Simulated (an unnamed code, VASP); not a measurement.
Two plane-wave programs on ZnSb2C

The input POSCAR:

```
ZnSb2C
1.0
    3.8870533346      0.0000000000      0.0000000000
    0.0000000000      3.8870533346      0.0000000000
    0.0000000000      0.0000000000     11.5679275267
Zn Sb C
2 4 2
Direct
    0.5000000000      0.0000000000      0.8557296162
    0.0000000000      0.5000000000      0.1442703838
    0.5000000000      0.5000000000      0.0000000000
    0.0000000000      0.0000000000      0.2952199251
    0.5000000000      0.5000000000      0.5000000000
    0.0000000000      0.0000000000      0.7047800749
    0.5000000000      0.0000000000      0.4011801944
    0.0000000000      0.5000000000      0.5988198056
```

File INCAR.step1:

```
SYSTEM = ZnSb2C
ALGO = Normal
EDIFF = 1E-4
ENCUT = 520
GGA = PE
ISMEAR = -1
LASPH = .True.
LCHARG = .False.
LREAL = .False.
LWAVE = .True.
NBANDS = 36
NELM = 100
PREC = Accurate
SIGMA = 0.02
```

The input INCAR.step2:

```
SYSTEM = ZnSb2C
ALGO = Normal
EDIFF = 1E-7
ENCUT = 520
ISIF = 2
ISMEAR = -1
ISTART = 1
LASPH = .True.
LCHARG = .True.
LELF = .True.
LMIXTAU = .True.
LREAL = .False.
LVHAR = .True.
LWAVE = .False.
METAGGA = R2SCAN
NBANDS = 36
NELM = 100
PREC = Accurate
SIGMA = 0.02
```

KPOINTS

```
k-points
0
Gamma
  6 6 2
  0 0 0
```

Input for the unnamed code:

```yaml
crystal:
  lattice:
    - [3.8870533346, 0.0, 0.0]
    - [0.0, 3.8870533346, 0.0]
    - [0.0, 0.0, 11.5679275267]
  atoms:
    - { symbol: Zn, position: [0.5, 0.0, 0.8557296162] }
    - { symbol: Sb, position: [0.5, 0.5, 0.0] }
    - { symbol: Zn, position: [0.0, 0.5, 0.1442703838] }
    - { symbol: Sb, position: [0.0, 0.0, 0.2952199251] }
    - { symbol: C, position: [0.5, 0.0, 0.4011801944] }
    - { symbol: Sb, position: [0.5, 0.5, 0.5] }
    - { symbol: C, position: [0.0, 0.5, 0.5988198056] }
    - { symbol: Sb, position: [0.0, 0.0, 0.7047800749] }
kpoints:
  mp_grid: { grid: [6, 6, 2] }
hamiltonian:
  xc: r2scan
scf:
  occupations: { method: fermi_dirac, width: 0.02 }
  n_extra_bands: 6
output:
  forces: true
  stress: true
  eigenvalues: true
```

Alike in both runs: task single point; functional r2SCAN; k mesh 6 × 6 × 2; occupations fermi-dirac, width 0.02 eV; no spin polarisation.

|  | VASP | unnamed code |
| --- | --- | --- |
| version | VASP 6.6.1 | unnamed code |
| potentials or method | VASP PAW PBE potentials, release 64 (Zn, Sb, C) | plane waves, PAW |
| plane-wave cutoff (eV) | 520 | 500 |
| valence electrons in the cell | 52 | 92 |

The unnamed code gave:

```
pressure (GPa)                     : 0.0
rms of the force components (eV/Å) : 0.001
```

What did VASP give for the same quantities?

Pressure (GPa): 0.2; rms of the force components (eV/Å): 0.006.

VASP's potentials were made for PBE, not for r2SCAN. With one functional, cell and mesh, what is left measures potentials, basis and numerics. VASP's potentials hold 52 valence electrons a cell and the unnamed code's 92, so a difference there can come from the potentials and not from the codes.

Neither program's run includes spin-orbit coupling.

How long it took:

|  | unnamed code | VASP |
| --- | --- | --- |
| wall time | 21 s | not given |
| run on | 2 threads | 1 core |
| processor | Arm Neoverse V1 | virtual AMD Turin |
| launch command | `dft run input.yaml --threads 2 --pin off --max-ram 3686MiB --backend cpu --events-out ev --progress --plain --runs-dir out` | `mpirun -np 1 vasp_std > vasp.out` |

Each run was timed once on a host shared with other jobs, which can slow it. A time includes anything else that the run computed. The unnamed code was a development build. These times show the scale of the cost.
